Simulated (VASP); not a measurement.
# K2Ti (Fd-3m) in VASP: notebook

K2Ti is run at these levels: PBE; tasks: relaxation of cell and atoms.

Program: VASP 6.6.1. These are calculated values, not measurements. Logs are shortened: lines on timing, memory, paths and dates and some standing lists are left out, and cuts for length are marked.

**1. The cell of the first run**

It takes space group Fd-3m (No. 227, cubic). The conventional cell has a = 8.916 Å, b = 8.916 Å, c = 8.916 Å, α = 90.00°, β = 90.00°, γ = 90.00°. Within 4.1 Å of K (site symmetry -3m) lie 6 K at 3.15 Å and 6 Ti at 3.70 Å. Within 4.9 Å of Ti (site symmetry -43m) lie 12 K at 3.70 Å and 4 Ti at 3.86 Å.

**2. Relaxation of cell and atoms, PBE**

INCAR reads:

```
ALGO = Normal ; EDIFF = 1E-6
EDIFFG = -0.04 ; ENCUT = 600
GGA = PE ; IBRION = 2
ISIF = 3 ; ISMEAR = 0
LASPH = T ; LCHARG = F
LREAL = F ; LWAVE = F
NELM = 60 ; NSW = 90
PREC = Accurate ; SIGMA = 0.1
```

KPOINTS reads:

```
k-points
0
Gamma
  4 4 4
```

POSCAR reads:

```
K2Ti
1.0
    0.0000000000      4.4577855728      4.4577855728
    4.4577855728      0.0000000000      4.4577855728
    4.4577855728      4.4577855728      0.0000000000
K Ti
4 2
Direct
    0.6250000000      0.6250000000      0.6250000000
    0.1250000000      0.6250000000      0.6250000000
    0.6250000000      0.6250000000      0.1250000000
    0.6250000000      0.1250000000      0.6250000000
    0.0000000000      0.0000000000      0.0000000000
    0.2500000000      0.2500000000      0.2500000000
```

Potentials or basis: VASP PAW PBE potentials, release 64 (K_sv, Ti_sv).

On the command line:

```bash
$ cat potpaw_PBE.64/K_sv/POTCAR potpaw_PBE.64/Ti_sv/POTCAR > POTCAR
$ mpirun -np 1 vasp_std > vasp.out
```

OUTCAR:

```text
EDIFF = 1E-6
   EDIFFG = -0.04
   ENCUT = 600
   GGA = PE
   IBRION = 2
   ISIF = 3
   ISMEAR = 0
   LASPH = T
   LREAL = F
   NELM = 60
   NSW = 90
   PREC = Accurate

 ion  position               nearest neighbor table
   1  0.625  0.625  0.625-   2 3.15   3 3.15   4 3.15   3 3.15   4 3.15   2 3.15
   2  0.125  0.625  0.625-   1 3.15   3 3.15   4 3.15   1 3.15   3 3.15   4 3.15
   3  0.625  0.625  0.125-   1 3.15   1 3.15   2 3.15   4 3.15   4 3.15   2 3.15
   4  0.625  0.125  0.625-   1 3.15   3 3.15   1 3.15   2 3.15   3 3.15   2 3.15
   5  0.000  0.000  0.000-
   6  0.250  0.250  0.250-

  LATTYP: Found a face centered cubic cell.
 ALAT       =     8.9155711456

  Lattice vectors:

 A1 = (   0.0000000000,   4.4577855728,   4.4577855728)
 A2 = (   4.4577855728,   0.0000000000,   4.4577855728)
 A3 = (   4.4577855728,   4.4577855728,   0.0000000000)

Analysis of symmetry for initial positions (statically):
=====================================================================
 Subroutine PRICEL returns:
 Original cell was already a primitive cell.

 Routine SETGRP: Setting up the symmetry group for a
 face centered cubic supercell.

 Subroutine GETGRP returns: Found 48 space group operations
 (whereof 24 operations were pure point group operations)
 out of a pool of 48 trial point group operations.

The static configuration has the point symmetry T_d .
 The point group associated with its full space group is O_h .

Analysis of symmetry for dynamics (positions and initial velocities):
=====================================================================
 Subroutine PRICEL returns:
 Original cell was already a primitive cell.

 Routine SETGRP: Setting up the symmetry group for a
 face centered cubic supercell.

 Subroutine GETGRP returns: Found 48 space group operations
 (whereof 24 operations were pure point group operations)
 out of a pool of 48 trial point group operations.

The dynamic configuration has the point symmetry T_d .
 The point group associated with its full space group is O_h .

 Subroutine INISYM returns: Found 48 space group operations
 (whereof 24 operations are pure point group operations),
 and found     1 'primitive' translations

----------------------------------------------------------------------------------------

                                     Primitive cell

  volume of cell :     177.1689

  direct lattice vectors                    reciprocal lattice vectors
     0.000000000  4.457785573  4.457785573    -0.112163313  0.112163313  0.112163313
     4.457785573  0.000000000  4.457785573     0.112163313 -0.112163313  0.112163313
     4.457785573  4.457785573  0.000000000     0.112163313  0.112163313 -0.112163313

  length of vectors
     6.304260815  6.304260815  6.304260815     0.194272557  0.194272557  0.194272557

  position of ions in fractional coordinates (direct lattice)
     0.625000000  0.625000000  0.625000000
     0.125000000  0.625000000  0.625000000
     0.625000000  0.625000000  0.125000000
     0.625000000  0.125000000  0.625000000
     0.000000000  0.000000000  0.000000000
     0.250000000  0.250000000  0.250000000

  ion indices of the primitive-cell ions
   primitive index   ion index
                 1           1
                 2           2
                 3           3
                 4           4
                 5           5
                 6           6

----------------------------------------------------------------------------------------

 KPOINTS: k-points

Automatic generation of k-mesh.
 Grid dimensions read from file:
 generate k-points for:    4    4    4

 Generating k-lattice:

  Cartesian coordinates                     Fractional coordinates (reciprocal lattice)
    -0.028040828  0.028040828  0.028040828     0.250000000  0.000000000  0.000000000
     0.028040828 -0.028040828  0.028040828     0.000000000  0.250000000  0.000000000
     0.028040828  0.028040828 -0.028040828     0.000000000  0.000000000  0.250000000

  Length of vectors
     0.048568139  0.048568139  0.048568139

  Shift w.r.t. Gamma in fractional coordinates (k-lattice)
     0.000000000  0.000000000  0.000000000

 Subroutine IBZKPT returns following result:
 ===========================================

 Found      8 irreducible k-points:

 Following reciprocal coordinates:
            Coordinates               Weight
  0.000000  0.000000  0.000000      1.000000
  0.250000  0.000000  0.000000      8.000000
  0.500000  0.000000  0.000000      4.000000
  0.250000  0.250000  0.000000      6.000000
  0.500000  0.250000  0.000000     24.000000
 -0.250000  0.250000  0.000000     12.000000
  0.500000  0.500000  0.000000      3.000000
 -0.250000  0.500000  0.250000      6.000000
   k-points           NKPTS =      8   k-points in BZ     NKDIM =      8   number of bands    NBANDS=     36
   number of dos      NEDOS =    301   number of ions     NIONS =      6
   total plane-waves  NPLWV = 125000
   dimension x,y,z NGX =    50 NGY =   50 NGZ =   50
   dimension x,y,z NGXF=   100 NGYF=  100 NGZF=  100
   ions per type =               4   2
   NGX,Y,Z   is equivalent  to a cutoff of  13.19, 13.19, 13.19 a.u.
   NGXF,Y,Z  is equivalent  to a cutoff of  26.37, 26.37, 26.37 a.u.
 SYSTEM =  unknown system
   PREC   = accura    normal or accurate (medium, high low for compatibility)
   ISTART =      0    job   : 0-new  1-cont  2-samecut
   ICHARG =      2    charge: 1-file 2-atom 10-const
   ISPIN  =      1    spin polarized calculation?
   LNONCOLLINEAR =      F non collinear calculations
   LSORBIT =      F    spin-orbit coupling
   LASPH  =      T    aspherical Exc in radial PAW
   ENCUT  =  600.0 eV  44.10 Ry    6.64 a.u.  12.59 12.59 12.59*2*pi/ulx,y,z
   NELM   =     60;   NELMIN=  2; NELMDL= -5     # of ELM steps
   EDIFF  = 0.1E-05   stopping-criterion for ELM
   LREAL  =      F    real-space projection
   EDIFFG = -.4E-01   stopping-criterion for IOM
   NSW    =     90    number of steps for IOM
   IBRION =      2    ionic relax: 0-MD 1-quasi-New 2-CG
   NFREE  =      1    steps in history (QN), initial steepest desc. (CG)
   ISIF   =      3    stress and relaxation
   ISYM   =      2    0-nonsym 1-usesym 2-fastsym
   POTIM  = 0.5000    time-step for ionic-motion
   TEBEG  =    0.0;   TEEND  =   0.0 temperature during run
   PSTRESS=    0.0 pullay stress
   NELECT =      60.0000    total number of electrons
   NUPDOWN=      -1.0000    fix difference up-down
   EMIN   =  10.00;   EMAX   =-10.00  energy-range for DOS
   EFERMI =   0.00;   METHOD = LEGACY
   ISMEAR =     0;   SIGMA  =   0.10  broadening in eV -4-tet -1-fermi 0-gaus
   EFERMI_NEDOS =   21; number of points for ismear=-14 and -15
   IALGO  =     38    algorithm
   IMIX   =      4    mixing-type and parameters
     AMIX     =   0.40;   BMIX     =  1.00
     AMIX_MAG =   1.60;   BMIX_MAG =  1.00
  volume/ion in A,a.u.               =      29.53       199.27
  Fermi-wavevector in a.u.,A,eV,Ry     =   1.141115  2.156395 17.716737  1.302143
  Thomas-Fermi vector in A             =   2.277816
   LORBIT       =      0    0 simple, 1 ext, 2 COOP (PROOUT), +10 PAW based schemes
   GGA     = PE    functional components
   LHFCALC =     F    Hartree Fock is set to
   AEXX    =    0.0000 exact exchange contribution
   IVDW    =     0    specifies the selected vdW correction
   LEPSILON=     F    determine dielectric tensor
   LRPA    =     F    only Hartree local field effects (RPA)
 conjugate gradient relaxation of ions
 non-spin polarized calculation
 Gauss-broadening in eV      SIGMA  =   0.10
  energy-cutoff  :      600.00
  volume of cell :      177.17
 maximum number of plane-waves:      5961
   NGX = 25   NGY = 25   NGZ = 25

--------------------------------------- Ionic step        1  -------------------------------------------

 number of electron      60.0000007 magnetization

 Free energy of the ion-electron system (eV)
  ---------------------------------------------------
  ext. energy  EPLUGINS =         0.00000000
  ---------------------------------------------------
  free energy    TOTEN  =       -10.53340157 eV

  energy without entropy =      -10.43805605  energy(sigma->0) =      -10.48572881

------------------------ aborting loop because EDIFF is reached ----------------------------------------

  FORCE on cell =-STRESS in cart. coord.  units (eV):
  Direction    XX          YY          ZZ          XY          YZ          ZX
  --------------------------------------------------------------------------------------
  -------------------------------------------------------------------------------------
  Total        5.6630684      5.6630684      5.6630684      0.0000000     -0.0000000      0.0000000
  in kB       51.2123694     51.2123694     51.2123694      0.0000000     -0.0000000      0.0000000
  external PRESSURE =      51.2123694 kB  Pullay stress =       0.0000000 kB

 VOLUME and BASIS-vectors are now :
 -----------------------------------------------------------------------------
  energy-cutoff  :      600.00
  volume of cell :      177.17
      direct lattice vectors                 reciprocal lattice vectors
     0.000000000  4.457785573  4.457785573    -0.112163313  0.112163313  0.112163313
     4.457785573  0.000000000  4.457785573     0.112163313 -0.112163313  0.112163313
     4.457785573  4.457785573  0.000000000     0.112163313  0.112163313 -0.112163313

 POSITION                                       TOTAL-FORCE (eV/Angst)
 -----------------------------------------------------------------------------------
      5.57223      5.57223      5.57223        -0.000000     -0.000000     -0.000000
      5.57223      3.34334      3.34334        -0.000000     -0.000000     -0.000000
      3.34334      3.34334      5.57223        -0.000000     -0.000000     -0.000000
      3.34334      5.57223      3.34334        -0.000000     -0.000000     -0.000000
      0.00000      0.00000      0.00000         0.000000      0.000000      0.000000
      2.22889      2.22889      2.22889        -0.000000     -0.000000     -0.000000
 -----------------------------------------------------------------------------------
    total drift:                               -0.000000     -0.000000      0.000000
[... 70 lines left out ...]
 POSITION                                       TOTAL-FORCE (eV/Angst)
 -----------------------------------------------------------------------------------
      6.07362      6.07362      6.07362         0.000000     -0.000000     -0.000000
      6.07362      3.64417      3.64417         0.000000     -0.000000     -0.000000
      3.64417      3.64417      6.07362         0.000000     -0.000000     -0.000000
      3.64417      6.07362      3.64417         0.000000     -0.000000     -0.000000
      0.00000      0.00000      0.00000         0.000000      0.000000      0.000000
      2.42945      2.42945      2.42945        -0.000000     -0.000000     -0.000000
 -----------------------------------------------------------------------------------
    total drift:                               -0.000000     -0.000000      0.000000

  FREE ENERGIE OF THE ION-ELECTRON SYSTEM (eV)
  ---------------------------------------------------
  free  energy   TOTEN  =       -11.2970566582 eV

  energy  without entropy=      -11.1719311274  energy(sigma->0) =      -11.23449389

--------------------------------------- Ionic step        4  -------------------------------------------

 number of electron      60.0000013 magnetization

 Free energy of the ion-electron system (eV)
  ---------------------------------------------------
  ext. energy  EPLUGINS =         0.00000000
  ---------------------------------------------------
  free energy    TOTEN  =       -11.30755681 eV

  energy without entropy =      -11.17809775  energy(sigma->0) =      -11.24282728

 E-fermi :   1.7406     XC(G=0):  -7.6402

 val. band max:        1.7392755533   @ k =   0.0000   0.0000   0.0000
 cond. band min:       1.7527149778   @ k =   0.2500   0.0000   0.0000
 fundamental gap:      0.0134394245
 Fermi energy:         1.7405830495

 k-point     1 :       0.0000    0.0000    0.0000
  band No.  band energies     occupation
      1     -56.0033      2.00000
      2     -56.0029      2.00000
      3     -32.2489      2.00000
      4     -32.2489      2.00000
      5     -32.2489      2.00000
      6     -32.2464      2.00000
[... 28 lines left out ...]
     35       2.2960      0.00000
     36       2.2960      0.00000
[... 284 lines left out ...]
 VOLUME and BASIS-vectors are now :
 -----------------------------------------------------------------------------
  energy-cutoff  :      600.00
  volume of cell :      236.45
      direct lattice vectors                 reciprocal lattice vectors
     0.000000000  4.907997125  4.907997125    -0.101874550  0.101874550  0.101874550
     4.907997125  0.000000000  4.907997125     0.101874550 -0.101874550  0.101874550
     4.907997125  4.907997125  0.000000000     0.101874550  0.101874550 -0.101874550

 POSITION                                       TOTAL-FORCE (eV/Angst)
 -----------------------------------------------------------------------------------
      6.13500      6.13500      6.13500        -0.000000     -0.000000      0.000000
      6.13500      3.68100      3.68100         0.000000     -0.000000     -0.000000
      3.68100      3.68100      6.13500        -0.000000     -0.000000     -0.000000
      3.68100      6.13500      3.68100        -0.000000     -0.000000      0.000000
      0.00000      0.00000      0.00000         0.000000      0.000000      0.000000
      2.45400      2.45400      2.45400        -0.000000     -0.000000     -0.000000
 -----------------------------------------------------------------------------------
    total drift:                               -0.000000     -0.000000      0.000000

  FREE ENERGIE OF THE ION-ELECTRON SYSTEM (eV)
  ---------------------------------------------------
  free  energy   TOTEN  =       -11.3075568107 eV

  energy  without entropy=      -11.1780977513  energy(sigma->0) =      -11.24282728

 reached required accuracy - stopping structural energy minimisation
```

It took 5 min on 1 thread of Intel Xeon 6975P-C (Granite Rapids), shared host; peak memory 0.38 GiB.

What came out:

- Free energy: -11.3076 eV
- Relaxed volume: 39.41 Å³/atom
- Relaxed cell: a = 6.941 Å, b = 6.941 Å, c = 6.941 Å, α = 60.00°, β = 60.00°, γ = 60.00°
- Space group after relaxing (to 0.1 Å): Fd-3m (No. 227)
- Energy gained by relaxing: 129.0 meV/atom
- Ionic steps: 4
- Pressure after relaxing: 0.1 GPa
- Band gap on the k mesh: zero (bands 30 and 31 overlap by 0.03 eV)

The path:
```tsv
step	energy change (eV)	largest force (eV/Å)	pressure (GPa)	volume (Å³)
1	0.0000	0.0000	5.12	177.17
2	-0.5589	0.0000	2.21	202.49
3	-0.7637	0.0000	0.39	229.43
4	-0.7742	0.0000	0.08	236.45
```

Final structure:
```xyz
6
Lattice="0.0000 4.9080 4.9080 4.9080 0.0000 4.9080 4.9080 4.9080 0.0000" Properties=species:S:1:pos:R:3 pbc="T T T"
K     6.1350    6.1350    6.1350
K     6.1350    3.6810    3.6810
K     3.6810    3.6810    6.1350
K     3.6810    6.1350    3.6810
Ti    0.0000    0.0000    0.0000
Ti    2.4540    2.4540    2.4540
```

Caveat: the volume moved by over 15 % at a fixed basis, so the end points are rough.

**3. Relaxation of cell and atoms, PBE**

This run uses another cell than the first one, of 38.97 Å³/atom.

INCAR reads:

```
SYSTEM = K2Ti
PREC = Accurate
ENCUT = 600
EDIFF = 1E-6
ISMEAR = 0
SIGMA = 0.1
LREAL = .False.
LASPH = .True.
NELM = 100
ALGO = Fast
ISIF = 3
LWAVE = .False.
LCHARG = .False.
GGA = PE
IBRION = 2
NSW = 100
EDIFFG = -0.01
```

KPOINTS reads:

```
regular mesh
0
Gamma
  8 8 8
  0 0 0
```

POSCAR reads:

```
K2Ti
1.0
    0.0000000000      4.8896223997      4.8896223997
    4.8896223997      0.0000000000      4.8896223997
    4.8896223997      4.8896223997      0.0000000000
K Ti
4 2
Direct
    0.1250000000      0.1250000000      0.1250000000
    0.6250000000      0.1250000000      0.1250000000
    0.1250000000      0.1250000000      0.6250000000
    0.1250000000      0.6250000000      0.1250000000
    0.5000000000      0.5000000000      0.5000000000
    0.7500000000      0.7500000000      0.7500000000
```

Potentials or basis: VASP PAW PBE potentials, release 64 (K_sv, Ti_sv).

On the command line:

```bash
$ cat potpaw_PBE.64/K_sv/POTCAR potpaw_PBE.64/Ti_sv/POTCAR > POTCAR
$ mpirun -np 1 vasp_std > vasp.out
```

It took 50 min on 1 thread of Intel Xeon 6975P-C (Granite Rapids), shared host; peak memory 0.64 GiB.

It converged, with:

- Free energy: -11.3110 eV
- Relaxed volume: 39.42 Å³/atom
- Relaxed cell: a = 6.941 Å, b = 6.941 Å, c = 6.941 Å, α = 60.00°, β = 60.00°, γ = 60.00°
- Space group after relaxing (to 0.1 Å): Fd-3m (No. 227)
- Energy gained by relaxing: 0.8 meV/atom
- Ionic steps: 4
- Pressure after relaxing: 0.0 GPa
- Band gap on the k mesh: zero (bands 30 and 31 overlap by 0.03 eV)

The path:
```csv
step,energy change (eV),largest force (eV/Å),pressure (GPa),volume (Å³)
1,0.0000,0.0000,0.16,233.81
2,-0.0033,0.0000,0.07,235.13
3,-0.0034,0.0000,0.16,235.18
4,-0.0045,0.0000,0.03,236.50
```

Final structure:
```
K Ti
1.0
     0.00000    4.90830    4.90830
     4.90830    0.00000    4.90830
     4.90830    4.90830    0.00000
K Ti
4 2
Direct
  0.12500 0.12500 0.12500
  0.62500 0.12500 0.12500
  0.12500 0.12500 0.62500
  0.12500 0.62500 0.12500
  0.50000 0.50000 0.50000
  0.75000 0.75000 0.75000
```

Levels at points of the mesh, in eV from the Fermi level:
| k point | band 26 | band 27 | band 28 | band 29 | band 30 | band 31 | band 32 | band 33 | band 34 | band 35 |
| --- | --- | --- | --- | --- | --- | --- | --- | --- | --- | --- |
| (0.00, 0.00, 0.00) | -0.21 | -0.21 | -0.21 | 0.00 | 0.00 | 0.16 | 0.16 | 0.16 | 0.31 | 0.56 |
| (0.50, 0.00, 0.00) | -1.78 | -0.53 | -0.21 | -0.21 | -0.01 | -0.01 | 0.34 | 0.34 | 0.36 | 0.36 |
| (0.50, 0.50, 0.00) | -1.79 | -0.58 | -0.58 | -0.03 | -0.03 | 0.11 | 0.11 | 0.26 | 0.26 | 0.40 |
